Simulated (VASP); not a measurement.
# LiTi2P3 in VASP: further runs, part 2 of 3

VASP 6.6.1. Earlier steps stand in the parts before.

## Step 3: Single point, PBE

This run uses another cell than the first one, of 16.33 Å³/atom.

INCAR

```
PREC     = Accurate       # precision mode
ENCUT    = 520            # plane-wave cutoff, eV
EDIFF    = 1E-6           # SCF threshold, eV
ISMEAR   = 0              # smearing method
SIGMA    = 0.1            # smearing width, eV
LREAL    = F              # projectors in reciprocal space
LASPH    = T              # aspherical terms in the spheres
NELM     = 60             # most SCF steps
ALGO     = Normal         # electronic algorithm
ISIF     = 2              # what is computed and relaxed
LWAVE    = F              # write WAVECAR
LCHARG   = F              # write CHGCAR
GGA      = PE             # functional
NBANDS   = 30             # bands
```

KPOINTS

```
regular mesh
0
Gamma
  6 6 2
```

POSCAR

```
LiTi2P3
1.0
    3.5121120873      0.0000000000      0.0000000000
   -1.7560560436      3.0415782885      0.0000000000
    0.0000000000      0.0000000000      9.1693249090
Li Ti P
1 2 3
Direct
    0.0000000000      0.0000000000      0.0000000000
    0.3333333333      0.6666666667      0.3381713720
    0.6666666667      0.3333333333      0.6618286280
    0.3333333333      0.6666666667      0.8151137522
    0.6666666667      0.3333333333      0.1848862478
    0.0000000000      0.0000000000      0.5000000000
```

Potentials or basis: VASP PAW PBE potentials, release 64 (Li_sv, Ti_sv, P).

The run is started by

```console
$ cat potpaw_PBE.64/Li_sv/POTCAR potpaw_PBE.64/Ti_sv/POTCAR potpaw_PBE.64/P/POTCAR > POTCAR
$ mpirun -np 1 vasp_std > vasp.out
```

OUTCAR:

```text
PREC = Accurate
   ENCUT = 520
   EDIFF = 1E-6
   ISMEAR = 0
   LREAL = F
   LASPH = T
   NELM = 60
   ISIF = 2
   GGA = PE

 ion  position               nearest neighbor table
   1  0.000  0.000  0.000-   4 2.64   5 2.64   4 2.64   5 2.64   5 2.64   4 2.64
   2  0.333  0.667  0.338-   5 2.47   5 2.47   5 2.47   6 2.51   6 2.51   6 2.51
   3  0.667  0.333  0.662-   4 2.47   4 2.47   4 2.47   6 2.51   6 2.51   6 2.51
   4  0.333  0.667  0.815-   3 2.47   3 2.47   3 2.47   1 2.64   1 2.64   1 2.64
   5  0.667  0.333  0.185-   2 2.47   2 2.47   2 2.47   1 2.64   1 2.64   1 2.64
   6  0.000  0.000  0.500-   2 2.51   3 2.51   2 2.51   3 2.51   3 2.51   2 2.51

  LATTYP: Found a hexagonal cell.
 ALAT       =     3.5121120873
 C/A-ratio  =     2.6107722878

  Lattice vectors:

 A1 = (   3.5121120873,   0.0000000000,   0.0000000000)
 A2 = (  -1.7560560436,   3.0415782885,   0.0000000000)
 A3 = (   0.0000000000,   0.0000000000,   9.1693249090)

Analysis of symmetry for initial positions (statically):
=====================================================================
 Subroutine PRICEL returns:
 Original cell was already a primitive cell.

 Routine SETGRP: Setting up the symmetry group for a
 hexagonal supercell.

 Subroutine GETGRP returns: Found 12 space group operations
 (whereof 12 operations were pure point group operations)
 out of a pool of 24 trial point group operations.

The static configuration has the point symmetry D_3d.

Analysis of symmetry for dynamics (positions and initial velocities):
=====================================================================
 Subroutine PRICEL returns:
 Original cell was already a primitive cell.

 Routine SETGRP: Setting up the symmetry group for a
 hexagonal supercell.

 Subroutine GETGRP returns: Found 12 space group operations
 (whereof 12 operations were pure point group operations)
 out of a pool of 24 trial point group operations.

The dynamic configuration has the point symmetry D_3d.

[... 117 lines left out ...]
  Fermi-wavevector in a.u.,A,eV,Ry     =   1.234496  2.332859 20.735012  1.523980
  Thomas-Fermi vector in A             =   2.369184
   LORBIT       =      0    0 simple, 1 ext, 2 COOP (PROOUT), +10 PAW based schemes
   GGA     = PE    functional components
   LHFCALC =     F    Hartree Fock is set to
   AEXX    =    0.0000 exact exchange contribution
   IVDW    =     0    specifies the selected vdW correction
   LEPSILON=     F    determine dielectric tensor
   LRPA    =     F    only Hartree local field effects (RPA)
 non-spin polarized calculation
 Gauss-broadening in eV      SIGMA  =   0.10
  energy-cutoff  :      520.00
  volume of cell :       97.95
 maximum number of plane-waves:      2663
 NGX is ok and might be reduce to    28
   NGX = 13   NGY = 13   NGZ = 35

 number of electron      41.9999996 magnetization

 Free energy of the ion-electron system (eV)
  ---------------------------------------------------
  ext. energy  EPLUGINS =         0.00000000
  ---------------------------------------------------
  free energy    TOTEN  =       -38.86078200 eV

  energy without entropy =      -38.85410046  energy(sigma->0) =      -38.85744123

 E-fermi :   6.5788     XC(G=0): -10.5120

 val. band max:        6.5240481630   @ k =   0.5000   0.0000   0.5000
 cond. band min:       6.6772343239   @ k =   0.3333   0.0000   0.0000
 fundamental gap:      0.1531861610
 Fermi energy:         6.5788355331

 k-point     1 :       0.0000    0.0000    0.0000
  band No.  band energies     occupation
      1     -50.5213      2.00000
      2     -50.5167      2.00000
      3     -38.9908      2.00000
      4     -26.8230      2.00000
      5     -26.7687      2.00000
      6     -26.7406      2.00000
[... 451 lines left out ...]
     29       9.4876      0.00000
     30       9.6430      0.00000

------------------------ aborting loop because EDIFF is reached ----------------------------------------

  FORCE on cell =-STRESS in cart. coord.  units (eV):
  Direction    XX          YY          ZZ          XY          YZ          ZX
  --------------------------------------------------------------------------------------
  -------------------------------------------------------------------------------------
  Total        0.0233572      0.0233572     -0.0289701      0.0000000     -0.0000000      0.0000000
  in kB        0.3820552      0.3820552     -0.4738666      0.0000000     -0.0000000      0.0000000
  external PRESSURE =       0.0967479 kB  Pullay stress =       0.0000000 kB

 VOLUME and BASIS-vectors are now :
 -----------------------------------------------------------------------------
  energy-cutoff  :      520.00
  volume of cell :       97.95
      direct lattice vectors                 reciprocal lattice vectors
     3.512112087  0.000000000  0.000000000     0.284728954  0.164388338  0.000000000
    -1.756056044  3.041578288  0.000000000     0.000000000  0.328776676  0.000000000
     0.000000000  0.000000000  9.169324909     0.000000000  0.000000000  0.109059283

 POSITION                                       TOTAL-FORCE (eV/Angst)
 -----------------------------------------------------------------------------------
      0.00000      0.00000      0.00000         0.000000      0.000000      0.000000
     -0.00000      2.02772      3.10080        -0.000000     -0.000000      0.015698
      1.75606      1.01386      6.06852        -0.000000      0.000000     -0.015698
     -0.00000      2.02772      7.47404         0.000000     -0.000000     -0.001779
      1.75606      1.01386      1.69528         0.000000      0.000000      0.001779
      0.00000      0.00000      4.58466         0.000000      0.000000      0.000000
 -----------------------------------------------------------------------------------
    total drift:                                0.000000     -0.000000      0.000000

  FREE ENERGIE OF THE ION-ELECTRON SYSTEM (eV)
  ---------------------------------------------------
  free  energy   TOTEN  =       -38.8607819967 eV

  energy  without entropy=      -38.8541004608  energy(sigma->0) =      -38.85744123
```

Wall time 25 s (1 thread of Intel Xeon 6975P-C (Granite Rapids), shared host); peak memory 0.23 GiB.

Results:

```yaml
Free_energy: -38.8608 eV
Largest_force: 0.016 eV/Å
Band_gap_on_the_k_mesh: zero (bands 21 and 22 overlap by 0.89 eV)
```

Forces in eV/Å, atoms in the order of the input:
```
Li   0.000  0.000  0.000
Ti   0.000  0.000  0.016
Ti   0.000  0.000 -0.016
P    0.000  0.000 -0.002
P    0.000  0.000  0.002
P    0.000  0.000  0.000
```

Levels at points of the mesh, in eV from the Fermi level:
| k point | band 18 | band 19 | band 20 | band 21 | band 22 | band 23 | band 24 | band 25 |
| --- | --- | --- | --- | --- | --- | --- | --- | --- |
| (0.00, 0.00, 0.00) | -1.11 | 0.34 | 0.34 | 0.63 | 0.75 | 1.11 | 1.11 | 1.48 |
| (0.50, 0.00, 0.00) | -1.91 | -1.16 | -1.04 | -0.59 | -0.26 | 1.02 | 1.73 | 1.82 |
| (0.00, 0.00, 0.50) | -1.09 | -0.72 | 0.34 | 0.34 | 1.12 | 1.12 | 1.41 | 1.41 |
| (0.50, 0.00, 0.50) | -2.39 | -1.23 | -1.06 | -0.34 | -0.05 | 0.84 | 1.73 | 1.79 |

Caveat: the cutoff is under 1.25 times the usual one of these potentials, so pressure, stress and relaxed cells hold a basis-set (Pulay) error.

## Step 4: Relaxation of cell and atoms, PBE

INCAR

```
  PREC = Accurate
  ENCUT = 600
  EDIFF = 1E-6
  ISMEAR = 0
  SIGMA = 0.1
  LREAL = F
  LASPH = T
  NELM = 60
  ALGO = Normal
  ISIF = 3
  LWAVE = F
  LCHARG = F
  GGA = PE
  IBRION = 2
  NSW = 90
  EDIFFG = -0.04
```

KPOINTS

```
Automatic mesh
0
Gamma
  6 6 2
```

POSCAR

```
LiTi2P3
1.0
    3.4778419200      0.0000000000      0.0000000000
   -1.7389209600      3.0118994600      0.0000000000
    0.0000000000      0.0000000000      8.5940003300
Li Ti P
1 2 3
Direct
    0.0000000000      0.0000000000      0.0000000000
    0.3333333300      0.6666666700      0.3366513800
    0.6666666700      0.3333333300      0.6633486200
    0.3333333300      0.6666666700      0.8266972400
    0.6666666700      0.3333333300      0.1733027600
    0.0000000000      0.0000000000      0.5000000000
```

Potentials or basis: VASP PAW PBE potentials, release 64 (Li_sv, Ti_sv, P).

The run is started by

```console
$ cat potpaw_PBE.64/Li_sv/POTCAR potpaw_PBE.64/Ti_sv/POTCAR potpaw_PBE.64/P/POTCAR > POTCAR
$ mpirun -np 1 vasp_std > vasp.out
```

OUTCAR:

```text
PREC = Accurate
   ENCUT = 600
   EDIFF = 1E-6
   ISMEAR = 0
   LREAL = F
   LASPH = T
   NELM = 60
   ISIF = 3
   GGA = PE
   IBRION = 2
   NSW = 90
   EDIFFG = -0.04

 ion  position               nearest neighbor table
   1  0.000  0.000  0.000-   4 2.50   5 2.50   5 2.50   4 2.50   5 2.50   4 2.50
   2  0.333  0.667  0.337-   6 2.45   5 2.45   5 2.45   6 2.45   6 2.45   5 2.45
   3  0.667  0.333  0.663-   6 2.45   4 2.45   4 2.45   6 2.45   6 2.45   4 2.45
   4  0.333  0.667  0.827-   3 2.45   3 2.45   3 2.45   1 2.50   1 2.50   1 2.50
   5  0.667  0.333  0.173-   2 2.45   2 2.45   2 2.45   1 2.50   1 2.50   1 2.50
   6  0.000  0.000  0.500-   2 2.45   3 2.45   3 2.45   2 2.45   3 2.45   2 2.45

  LATTYP: Found a hexagonal cell.
 ALAT       =     3.4778419200
 C/A-ratio  =     2.4710727306

  Lattice vectors:

 A1 = (   3.4778419200,   0.0000000000,   0.0000000000)
 A2 = (  -1.7389209600,   3.0118994600,   0.0000000000)
 A3 = (   0.0000000000,   0.0000000000,   8.5940003300)

Analysis of symmetry for initial positions (statically):
=====================================================================
 Subroutine PRICEL returns:
 Original cell was already a primitive cell.

[... 171 lines left out ...]

  FORCE on cell =-STRESS in cart. coord.  units (eV):
  Direction    XX          YY          ZZ          XY          YZ          ZX
  --------------------------------------------------------------------------------------
  -------------------------------------------------------------------------------------
  Total        3.2113887      3.2113888      5.2483923      0.0000000      0.0000000      0.0000000
  in kB       57.1554686     57.1554688     93.4095319      0.0000000      0.0000000      0.0000000
  external PRESSURE =      69.2401564 kB  Pullay stress =       0.0000000 kB
[... 101 lines left out ...]
  FREE ENERGIE OF THE ION-ELECTRON SYSTEM (eV)
  ---------------------------------------------------
  free  energy   TOTEN  =       -38.7940105718 eV

  energy  without entropy=      -38.7850358998  energy(sigma->0) =      -38.78952324

[... ionic steps 4 to 7 ...]

--------------------------------------- Ionic step        8  -------------------------------------------

 number of electron      41.9999998 magnetization

------------------------ aborting loop because EDIFF is reached ----------------------------------------
[... 75 lines left out ...]
--------------------------------------- Ionic step       10  -------------------------------------------

 number of electron      41.9999997 magnetization

 Free energy of the ion-electron system (eV)
  ---------------------------------------------------
  ext. energy  EPLUGINS =         0.00000000
  ---------------------------------------------------
  free energy    TOTEN  =       -38.85751584 eV

  energy without entropy =      -38.85088796  energy(sigma->0) =      -38.85420190

 E-fermi :   6.5812     XC(G=0): -10.5169

 val. band max:        6.5245560726   @ k =   0.5000   0.0000   0.5000
 cond. band min:       6.6807731282   @ k =   0.3333  -0.0000   0.0000
 fundamental gap:      0.1562170556
 Fermi energy:         6.5811520522

 k-point     1 :       0.0000    0.0000    0.0000
  band No.  band energies     occupation
      1     -50.5077      2.00000
      2     -50.5030      2.00000
      3     -38.9766      2.00000
      4     -26.8103      2.00000
      5     -26.7555      2.00000
      6     -26.7272      2.00000
[... 414 lines left out ...]
  FREE ENERGIE OF THE ION-ELECTRON SYSTEM (eV)
  ---------------------------------------------------
  free  energy   TOTEN  =       -38.8575158407 eV

  energy  without entropy=      -38.8508879648  energy(sigma->0) =      -38.85420190

 reached required accuracy - stopping structural energy minimisation
```

CONTCAR:

```text
LiTi2P3
   1.00000000000000
     3.5094324593339823    0.0000000000000000    0.0000000000000000
    -1.7547162296669911    3.0392576697596412   -0.0000000000000000
     0.0000000000000000   -0.0000000000000000    9.1740819013514798
  Li              Ti              P
     1     2     3
Direct
     0.0000000000000000    1.0000000000000000    0.0000000000000000
     0.3333333300000021    0.6666666699999979    0.3383078405358354
     0.6666666699999979    0.3333333300000021    0.6616921594641645
     0.3333333300000021    0.6666666699999979    0.8152575767166831
     0.6666666699999979    0.3333333300000021    0.1847424232833171
     0.0000000000000000    1.0000000000000000    0.5000000000000000

  0.00000000E+00  0.00000000E+00  0.00000000E+00
  0.00000000E+00  0.00000000E+00  0.00000000E+00
  0.00000000E+00  0.00000000E+00  0.00000000E+00
  0.00000000E+00  0.00000000E+00  0.00000000E+00
  0.00000000E+00  0.00000000E+00  0.00000000E+00
  0.00000000E+00  0.00000000E+00  0.00000000E+00
```

It took 2.4 min on 1 thread of Intel Xeon 6975P-C (Granite Rapids), shared host; peak memory 0.24 GiB.

Results:

```
Free energy                           : -38.8575 eV
Relaxed volume                        : 16.31 Å³/atom
Relaxed cell                          : a = 3.509 Å, b = 3.509 Å, c = 9.174 Å, α = 90.00°, β = 90.00°, γ = 120.00°
Space group after relaxing (to 0.1 Å) : P-3m1 (No. 164)
Energy gained by relaxing             : 34.7 meV/atom
Ionic steps                           : 10
Pressure after relaxing               : 0.1 GPa
Largest force after relaxing          : 0.018 eV/Å
Band gap on the k mesh                : zero (bands 21 and 22 overlap by 0.89 eV)
```

Forces on the atoms (eV/Å):
```
Li   0.000  0.000  0.000
Ti   0.000  0.000 -0.005
Ti   0.000  0.000  0.005
P    0.000  0.000 -0.018
P    0.000  0.000  0.018
P    0.000  0.000  0.000
```

The path:
| step | energy change (eV) | largest force (eV/Å) | pressure (GPa) | volume (Å³) |
| --- | --- | --- | --- | --- |
| 1 | 0.0000 | 0.4058 | 6.92 | 90.02 |
| 2 | -0.1271 | 0.6691 | -2.92 | 98.73 |
| 3 | -0.1445 | 0.5472 | -0.62 | 96.34 |
| 4 | -0.1777 | 0.2548 | -0.09 | 96.55 |
| 5 | -0.1836 | 0.2922 | 0.28 | 96.67 |
| 6 | -0.1936 | 0.2214 | -0.04 | 97.15 |
| 7 | -0.2024 | 0.1532 | -0.69 | 98.18 |
| 8 | -0.2061 | 0.0309 | 0.57 | 97.35 |
| 9 | -0.2065 | 0.0383 | 0.28 | 97.54 |
| 10 | -0.2080 | 0.0180 | 0.08 | 97.85 |

Final structure:
```cif
data_structure
_symmetry_space_group_name_H-M 'P 1'
_symmetry_Int_Tables_number 1
_cell_length_a 3.5094
_cell_length_b 3.5094
_cell_length_c 9.1741
_cell_angle_alpha 90.000
_cell_angle_beta 90.000
_cell_angle_gamma 120.000
_cell_volume 97.85
loop_
_atom_site_label
_atom_site_type_symbol
_atom_site_fract_x
_atom_site_fract_y
_atom_site_fract_z
_atom_site_occupancy
Li1 Li 0.00000 0.00000 0.00000 1
Ti1 Ti 0.33333 0.66667 0.33831 1
Ti2 Ti 0.66667 0.33333 0.66169 1
P1 P 0.33333 0.66667 0.81526 1
P2 P 0.66667 0.33333 0.18474 1
P3 P 0.00000 0.00000 0.50000 1
```

Levels at points of the mesh, in eV from the Fermi level:
| k point | band 18 | band 19 | band 20 | band 21 | band 22 | band 23 | band 24 | band 25 |
| --- | --- | --- | --- | --- | --- | --- | --- | --- |
| (0.00, 0.00, 0.00) | -1.09 | 0.34 | 0.34 | 0.63 | 0.75 | 1.13 | 1.13 | 1.50 |
| (0.50, 0.00, 0.00) | -1.90 | -1.16 | -1.03 | -0.57 | -0.26 | 1.03 | 1.74 | 1.84 |
| (0.00, 0.00, 0.50) | -1.07 | -0.72 | 0.35 | 0.35 | 1.13 | 1.13 | 1.42 | 1.42 |
| (0.50, 0.00, 0.50) | -2.39 | -1.21 | -1.06 | -0.32 | -0.06 | 0.85 | 1.75 | 1.80 |

Caveat: the k points lie up to 0.34 Å⁻¹ apart in the final cell, too coarse for converged energies and pressures of a metal; the cutoff is under 1.25 times the usual one of these potentials, so pressure, stress and relaxed cells hold a basis-set (Pulay) error.

## Step 5: Single point, PBE

INCAR

```
SYSTEM = LiTi2P3
PREC = Accurate
ENCUT = 520
EDIFF = 1E-6
ISMEAR = 0
SIGMA = 0.2
LREAL = .FALSE.
LASPH = .TRUE.
NELM = 80
ALGO = Normal
ISIF = 2
LWAVE = .FALSE.
LCHARG = .TRUE.
GGA = PE
LELF = .TRUE.
LVHAR = .TRUE.
NBANDS = 54
```

KPOINTS

```
Automatic mesh
0
G
  6 6 2
  0 0 0
```

POSCAR

```
LiTi2P3
1.0
    3.5162363154      0.0000000000      0.0000000000
   -1.7581181577      3.0451499748      0.0000000000
    0.0000000000      0.0000000000     18.3258378945
Li Ti P
2 4 6
Direct
    0.0000000000      0.0000000000      0.5000000000
    0.0000000000      0.0000000000      0.0000000000
    0.3333333333      0.6666666667      0.1688425760
    0.3333333333      0.6666666667      0.6688425760
    0.6666666667      0.3333333333      0.3311574240
    0.6666666667      0.3333333333      0.8311574240
    0.3333333333      0.6666666667      0.4075684979
    0.3333333333      0.6666666667      0.9075684979
    0.6666666667      0.3333333333      0.0924315021
    0.6666666667      0.3333333333      0.5924315021
    1.0000000000      0.0000000000      0.2500000000
    0.0000000000      1.0000000000      0.7500000000
```

The run is started by

```console
$ cat potpaw_PBE.64/Li_sv/POTCAR potpaw_PBE.64/Ti_sv/POTCAR potpaw_PBE.64/P/POTCAR > POTCAR
$ mpirun -np 1 vasp_std > vasp.out
```

It took 1.9 min on 1 thread of Intel Xeon 6975P-C (Granite Rapids), shared host; peak memory 0.38 GiB.

It converged, with:

| Quantity | Value |
| --- | --- |
| Free energy | -77.7215 eV |
| Largest force | 0.062 eV/Å |
| Band gap on the k mesh | zero (bands 42 and 43 overlap by 0.89 eV) |

Forces on the atoms (eV/Å):
```
Li   0.000  0.000  0.000
Li   0.000  0.000  0.000
Ti   0.000  0.000  0.062
Ti   0.000  0.000  0.062
Ti   0.000  0.000 -0.062
Ti   0.000  0.000 -0.062
P    0.000  0.000  0.011
P    0.000  0.000  0.011
P    0.000  0.000 -0.011
P    0.000  0.000 -0.011
P    0.000  0.000  0.000
P    0.000  0.000  0.000
```

Levels at points of the mesh, in eV from the Fermi level:
```
           k point  band 38  band 39  band 40  band 41  band 42  band 43  band 44  band 45  band 46  band 47
(0.00, 0.00, 0.00)     0.29     0.29     0.29     0.29     0.59     0.69     1.05     1.05     1.06     1.06
(0.50, 0.00, 0.00)    -1.21    -1.12    -1.11    -0.66    -0.41    -0.30    -0.09     0.78     0.97     1.67
(0.00, 0.00, 0.50)    -0.14     0.29     0.29     0.29     0.29     1.06     1.06     1.06     1.06     1.16
(0.50, 0.00, 0.50)    -1.22    -1.17    -1.17    -0.52    -0.52    -0.19    -0.19     0.88     0.88     1.67
```

Caveat: the cutoff is under 1.25 times the usual one of these potentials, so pressure, stress and relaxed cells hold a basis-set (Pulay) error.

(Continued in part 3 of 3.)

The gap in the log of VASP goes by the Fermi energy; the results here count the filled bands.